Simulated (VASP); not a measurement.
# TaAs3 (P1) in VASP: single point with r2SCAN

Aim: the single point of TaAs3 with r2SCAN.

Program: VASP 6.6.1. These are calculated values, not measurements. Logs are shortened: lines on timing, memory, paths and dates and some standing lists are left out, and cuts for length are marked.

### 1 The cell of the first run

The typed cell holds 4 atoms: a = 4.313 Å, b = 4.222 Å, c = 4.332 Å, α = 90.57°, β = 89.47°, γ = 89.19°.

### 2 Single point, r2SCAN

POSCAR reads:

```
TaAs3
1.0
    4.3132790000      0.0302090000      0.0199580000
    0.0302090000      4.2217970000     -0.0212270000
    0.0199580000     -0.0212270000      4.3323310000
As Ta
3 1
Direct
    1.0609285849      0.6703825760      0.6018606093
    0.4107235540      0.0977413302      0.3814800430
    0.6351458209      0.4512405354      0.9523679491
    0.9197280403      0.9521135585      0.1026793985
```

INCAR.step1 reads:

```
SYSTEM = TaAs3
ALGO     = Normal         ! electronic algorithm
EDIFF    = 1E-5           ! SCF threshold, eV
ENCUT    = 550            ! plane-wave cutoff, eV
GGA      = PE             ! functional
GGA_COMPAT= .FALSE.      
ISMEAR   = -1             ! smearing method
LASPH    = .TRUE.         ! aspherical terms in the spheres
LCHARG   = .FALSE.        ! write CHGCAR
LREAL    = .FALSE.        ! projectors in reciprocal space
LWAVE    = .TRUE.         ! write WAVECAR
NBANDS   = 21             ! bands
NELM     = 120            ! most SCF steps
PREC     = Accurate       ! precision mode
SIGMA    = 0.1            ! smearing width, eV
```

INCAR.step2 reads:

```
SYSTEM = TaAs3
ALGO     = Normal         ! electronic algorithm
EDIFF    = 1E-6           ! SCF threshold, eV
ENCUT    = 550            ! plane-wave cutoff, eV
GGA_COMPAT= .FALSE.      
ISIF     = 2              ! what is computed and relaxed
ISMEAR   = -1             ! smearing method
ISTART   = 1            
LASPH    = .TRUE.         ! aspherical terms in the spheres
LCHARG   = .FALSE.        ! write CHGCAR
LMIXTAU  = .TRUE.       
LREAL    = .FALSE.        ! projectors in reciprocal space
LWAVE    = .FALSE.        ! write WAVECAR
METAGGA  = R2SCAN         ! meta-GGA
NBANDS   = 21             ! bands
NELM     = 120            ! most SCF steps
PREC     = Accurate       ! precision mode
SIGMA    = 0.1            ! smearing width, eV
```

KPOINTS reads:

```
Automatic mesh
0
Gamma
  4 4 4
  0.5 0 0.5
```

Potentials or basis: VASP PAW PBE potentials, release 64 (As, Ta_pv).

Launch:

```sh
$ cat potpaw_PBE.64/As/POTCAR potpaw_PBE.64/Ta_pv/POTCAR > POTCAR
$ cp INCAR.step1 INCAR
$ mpirun -np 1 vasp_std > vasp.out
$ cp INCAR.step2 INCAR
$ mpirun -np 1 vasp_std > vasp.out
```

OUTCAR:

```text
SYSTEM = TaAs3
   EDIFF = 1E-6
   ENCUT = 550
   ISIF = 2
   ISMEAR = -1
   ISTART = 1
   LASPH = .TRUE.
   LREAL = .FALSE.
   METAGGA = R2SCAN
   NELM = 120
   PREC = Accurate

 ion  position               nearest neighbor table
   1  0.061  0.670  0.602-   4 2.53   4 2.55   2 2.56   3 2.56
   2  0.411  0.098  0.381-   4 2.53   1 2.56   4 2.56   3 2.59
   3  0.635  0.451  0.952-   4 2.52   4 2.54   1 2.56   2 2.59
   4  0.920  0.952  0.103-   3 2.52   2 2.53   1 2.53   3 2.54   1 2.55   2 2.56

  LATTYP: Found a triclinic cell.
 ALAT       =     6.0193789340
 B/A-ratio  =     0.7013943610
 C/A-ratio  =     1.0203072017
 COS(alpha) =     0.0029478574
 COS(beta)  =     0.5144427408
 COS(gamma) =     0.6942731427

  Lattice vectors:

 A1 = (  -0.0501670000,  -4.2005700000,  -4.3111040000)
 A2 = (  -0.0302090000,  -4.2217970000,   0.0212270000)
 A3 = (  -4.3332370000,  -0.0089820000,  -4.3522890000)

Analysis of symmetry for initial positions (statically):
=====================================================================
 Subroutine PRICEL returns:
 Original cell was already a primitive cell.

 Routine SETGRP: Setting up the symmetry group for a
 triclinic supercell.

 Subroutine GETGRP returns: Found  1 space group operations
 (whereof  1 operations were pure point group operations)
 out of a pool of  2 trial point group operations.

The static configuration has the point symmetry C_1 .

Analysis of symmetry for dynamics (positions and initial velocities):
=====================================================================
 Subroutine PRICEL returns:
 Original cell was already a primitive cell.

 Routine SETGRP: Setting up the symmetry group for a
 triclinic supercell.

 Subroutine GETGRP returns: Found  1 space group operations
 (whereof  1 operations were pure point group operations)
 out of a pool of  2 trial point group operations.

The dynamic configuration has the point symmetry C_1 .

 Subroutine INISYM returns: Found  1 space group operations
 (whereof  1 operations are pure point group operations),
 and found     1 'primitive' translations

----------------------------------------------------------------------------------------

                                     Primitive cell

  volume of cell :      78.8832

  direct lattice vectors                    reciprocal lattice vectors
     4.313279000  0.030209000  0.019958000     0.231858816 -0.001664473 -0.001076273
     0.030209000  4.221797000 -0.021227000    -0.001664473  0.236883745  0.001168320
     0.019958000 -0.021227000  4.332331000    -0.001076273  0.001168320  0.230833304

  length of vectors
     4.313430959  4.221958441  4.332428972     0.231867288  0.236892473  0.230838770

  position of ions in fractional coordinates (direct lattice)
     0.060928585  0.670382576  0.601860609
     0.410723554  0.097741330  0.381480043
     0.635145821  0.451240535  0.952367949
     0.919728040  0.952113559  0.102679399

  ion indices of the primitive-cell ions
   primitive index   ion index
                 1           1
                 2           2
                 3           3
                 4           4

----------------------------------------------------------------------------------------

 KPOINTS: Automatic mesh

Automatic generation of k-mesh.
 Grid dimensions read from file:
 generate k-points for:    4    4    4

 Generating k-lattice:

  Cartesian coordinates                     Fractional coordinates (reciprocal lattice)
     0.057964704 -0.000416118 -0.000269068     0.250000000  0.000000000 -0.000000000
    -0.000416118  0.059220936  0.000292080     0.000000000  0.250000000 -0.000000000
    -0.000269068  0.000292080  0.057708326     0.000000000 -0.000000000  0.250000000

  Length of vectors
     0.057966822  0.059223118  0.057709692

  Shift w.r.t. Gamma in fractional coordinates (k-lattice)
     0.500000000  0.000000000  0.500000000

 Subroutine IBZKPT returns following result:
 ===========================================

 Found     32 irreducible k-points:

 Following reciprocal coordinates:
            Coordinates               Weight
  0.125000 -0.000000  0.125000      2.000000
  0.375000 -0.000000  0.125000      2.000000
 -0.375000  0.000000  0.125000      2.000000
 -0.125000 -0.000000  0.125000      2.000000
  0.125000  0.250000  0.125000      2.000000
  0.375000  0.250000  0.125000      2.000000
[... 16 lines left out ...]
 -0.375000  0.250000  0.375000      2.000000
 -0.125000  0.250000  0.375000      2.000000
 [... further k-points ...]
   k-points           NKPTS =     32   k-points in BZ     NKDIM =     32   number of bands    NBANDS=     21
   number of dos      NEDOS =    301   number of ions     NIONS =      4
   total plane-waves  NPLWV =  41472
   dimension x,y,z NGX =    36 NGY =   32 NGZ =   36
   dimension x,y,z NGXF=    72 NGYF=   64 NGZF=   72
   ions per type =               3   1
   NGX,Y,Z   is equivalent  to a cutoff of  13.87, 12.60, 13.81 a.u.
   NGXF,Y,Z  is equivalent  to a cutoff of  27.75, 25.20, 27.63 a.u.
 SYSTEM =  TaAs3
   PREC   = accura    normal or accurate (medium, high low for compatibility)
   ISTART =      1    job   : 0-new  1-cont  2-samecut
   ICHARG =      0    charge: 1-file 2-atom 10-const
   ISPIN  =      1    spin polarized calculation?
   LNONCOLLINEAR =      F non collinear calculations
   LSORBIT =      F    spin-orbit coupling
   LASPH  =      T    aspherical Exc in radial PAW
   ENCUT  =  550.0 eV  40.42 Ry    6.36 a.u.   8.25  8.07  8.28*2*pi/ulx,y,z
   NELM   =    120;   NELMIN=  2; NELMDL=  0     # of ELM steps
   EDIFF  = 0.1E-05   stopping-criterion for ELM
   LREAL  =      F    real-space projection
   EDIFFG = 0.1E-04   stopping-criterion for IOM
   NSW    =      0    number of steps for IOM
   IBRION =     -1    ionic relax: 0-MD 1-quasi-New 2-CG
   NFREE  =      0    steps in history (QN), initial steepest desc. (CG)
   ISIF   =      2    stress and relaxation
   ISYM   =      2    0-nonsym 1-usesym 2-fastsym
   POTIM  = 0.5000    time-step for ionic-motion
   TEBEG  =    0.0;   TEEND  =   0.0 temperature during run
   PSTRESS=    0.0 pullay stress
   NELECT =      26.0000    total number of electrons
   NUPDOWN=      -1.0000    fix difference up-down
   EMIN   =  10.00;   EMAX   =-10.00  energy-range for DOS
   EFERMI =   0.00;   METHOD = LEGACY
   ISMEAR =    -1;   SIGMA  =   0.10  broadening in eV -4-tet -1-fermi 0-gaus
   EFERMI_NEDOS =   21; number of points for ismear=-14 and -15
   IALGO  =     38    algorithm
   IMIX   =      4    mixing-type and parameters
     AMIX     =   0.40;   BMIX     =  1.00
     AMIX_MAG =   1.60;   BMIX_MAG =  1.00
  volume/ion in A,a.u.               =      19.72       133.08
  Fermi-wavevector in a.u.,A,eV,Ry     =   1.130848  2.136994 17.399377  1.278818
  Thomas-Fermi vector in A             =   2.267546
   LORBIT       =      0    0 simple, 1 ext, 2 COOP (PROOUT), +10 PAW based schemes
   METAGGA = R2SCAN    functional components
   LHFCALC =     F    Hartree Fock is set to
   AEXX    =    0.0000 exact exchange contribution
   IVDW    =     0    specifies the selected vdW correction
   LEPSILON=     F    determine dielectric tensor
   LRPA    =     F    only Hartree local field effects (RPA)
 non-spin polarized calculation
  energy-cutoff  :      550.00
  volume of cell :       78.88
 maximum number of plane-waves:      2326
 NGX is ok and might be reduce to    36
   NGX = 17   NGY = 17   NGZ = 17

 number of electron      25.9999997 magnetization

 Free energy of the ion-electron system (eV)
  ---------------------------------------------------
  ext. energy  EPLUGINS =         0.00000000
  ---------------------------------------------------
  free energy    TOTEN  =       -91.35923297 eV

  energy without entropy =      -91.29829848  energy(sigma->0) =      -91.32876572

 E-fermi :   5.5933     XC(G=0): -11.3046

 val. band max:        5.5552102337   @ k =   0.3750   0.2500   0.3750
 cond. band min:       5.5969284423   @ k =  -0.3750   0.0000   0.3750
 fundamental gap:      0.0417182086
 Fermi energy:         5.5932658882

 k-point     1 :       0.1250   -0.0000    0.1250
  band No.  band energies     occupation
      1     -30.4690      2.00000
      2     -30.4464      2.00000
      3     -30.3673      2.00000
      4      -9.0476      2.00000
      5      -4.8190      2.00000
      6      -4.6131      2.00000
[... 13 lines left out ...]
     20      11.0871      0.00000
     21      12.0175      0.00000

 k-point     2 :       0.3750   -0.0000    0.1250
  band No.  band energies     occupation
      1     -30.4709      2.00000
      2     -30.4527      2.00000
      3     -30.3707      2.00000
      4      -8.2249      2.00000
      5      -6.4726      2.00000
      6      -3.7228      2.00000
[... 13 lines left out ...]
     20      11.4095      0.00000
     21      12.9517      0.00000

 k-point     3 :      -0.3750    0.0000    0.1250
  band No.  band energies     occupation
      1     -30.4711      2.00000
      2     -30.4524      2.00000
      3     -30.3707      2.00000
      4      -8.0826      2.00000
      5      -6.8637      2.00000
      6      -2.9880      2.00000
[... 13 lines left out ...]
     20      11.7537      0.00000
     21      12.6273      0.00000

 k-point     4 :      -0.1250   -0.0000    0.1250
  band No.  band energies     occupation
      1     -30.4692      2.00000
      2     -30.4462      2.00000
      3     -30.3674      2.00000
      4      -9.0102      2.00000
      5      -5.6415      2.00000
      6      -3.4083      2.00000
[... 13 lines left out ...]
     20      10.8106      0.00000
     21      11.3213      0.00000

 k-point     5 :       0.1250    0.2500    0.1250
  band No.  band energies     occupation
      1     -30.4772      2.00000
      2     -30.4450      2.00000
      3     -30.3703      2.00000
      4      -8.5852      2.00000
      5      -5.8165      2.00000
      6      -3.8747      2.00000
[... 13 lines left out ...]
     20      11.2055      0.00000
     21      12.0091      0.00000
[... 382 lines left out ...]
     20      11.6204      0.00000
     21      12.4014      0.00000

 k-point    22 :       0.3750    0.2500    0.3750
  band No.  band energies     occupation
      1     -30.4789      2.00000
      2     -30.4575      2.00000
      3     -30.3781      2.00000
      4      -7.4133      2.00000
      5      -6.0132      2.00000
      6      -4.7516      2.00000
[... 13 lines left out ...]
     20      12.2351      0.00000
     21      13.0901      0.00000

 k-point    23 :      -0.3750    0.2500    0.3750
  band No.  band energies     occupation
      1     -30.4789      2.00000
      2     -30.4577      2.00000
      3     -30.3781      2.00000
      4      -7.1543      2.00000
      5      -6.6917      2.00000
      6      -3.8877      2.00000
[... 13 lines left out ...]
     20      11.6339      0.00000
     21      13.2902      0.00000

 k-point    24 :      -0.1250    0.2500    0.3750
  band No.  band energies     occupation
      1     -30.4788      2.00000
      2     -30.4508      2.00000
      3     -30.3739      2.00000
      4      -7.8686      2.00000
      5      -6.3415      2.00000
      6      -4.1266      2.00000
[... 13 lines left out ...]
     20      11.6485      0.00000
     21      13.1987      0.00000

 [... further k-points ...]

------------------------ aborting loop because EDIFF is reached ----------------------------------------

  FORCE on cell =-STRESS in cart. coord.  units (eV):
  Direction    XX          YY          ZZ          XY          YZ          ZX
  --------------------------------------------------------------------------------------
  -------------------------------------------------------------------------------------
  Total        6.2204079      5.7873505      6.1526452      0.2048449     -0.2109472     -0.1721909
  in kB      126.3411373    117.5454187    124.9648264      4.1605522     -4.2844948     -3.4973253
  external PRESSURE =     122.9504608 kB  Pullay stress =       0.0000000 kB

 VOLUME and BASIS-vectors are now :
 -----------------------------------------------------------------------------
  energy-cutoff  :      550.00
  volume of cell :       78.88
      direct lattice vectors                 reciprocal lattice vectors
     4.313279000  0.030209000  0.019958000     0.231858816 -0.001664473 -0.001076273
     0.030209000  4.221797000 -0.021227000    -0.001664473  0.236883745  0.001168320
     0.019958000 -0.021227000  4.332331000    -0.001076273  0.001168320  0.230833304

 POSITION                                       TOTAL-FORCE (eV/Angst)
 -----------------------------------------------------------------------------------
      0.29507      2.81928      2.59445         0.009426     -0.028080      0.005350
      1.78213      0.41695      1.65882         0.010731      0.016218      0.016319
      2.77220      1.90402      4.12907        -0.024429      0.004949     -0.008335
      3.99786      4.04523      0.44299         0.004271      0.006913     -0.013335
 -----------------------------------------------------------------------------------
    total drift:                                0.000003     -0.000106      0.000096

  FREE ENERGIE OF THE ION-ELECTRON SYSTEM (eV)
  ---------------------------------------------------
  free  energy   TOTEN  =       -91.3592329654 eV

  energy  without entropy=      -91.2982984824  energy(sigma->0) =      -91.32876572
```

Run time: 4.5 min. Hardware: 1 thread of Intel Xeon 8259CL, shared host; peak memory 0.24 GiB.

What came out:

- Free energy: -91.3592 eV
- Pressure: 12.3 GPa
- Largest force: 0.030 eV/Å
- Band gap on the k mesh: zero (bands 13 and 14 overlap by 1.10 eV)

Forces in eV/Å, atoms in the order of the input:
```
As   0.009 -0.028  0.005
As   0.011  0.016  0.016
As  -0.024  0.005 -0.008
Ta   0.004  0.007 -0.013
```

Stress tensor (GPa, compression positive):
```
12.63  0.42 -0.35
 0.42 11.75 -0.43
-0.35 -0.43 12.50
```

Levels at points of the mesh, in eV from the Fermi level:
| k point | band 11 | band 12 | band 13 | band 14 | band 15 | band 16 |
| --- | --- | --- | --- | --- | --- | --- |
| (0.12, 0.00, 0.12) | -2.31 | -1.98 | -1.00 | -0.68 | 0.91 | 3.08 |

Caveat: the k points lie up to 0.37 Å⁻¹ apart, too coarse for converged energies and pressures of a metal; the PAW data sets were made with another functional, which shifts forces and pressure a little; spin-orbit coupling is left out, which moves the levels of the heavy elements.

The gap in the log of VASP goes by the Fermi energy; the results here count the filled bands.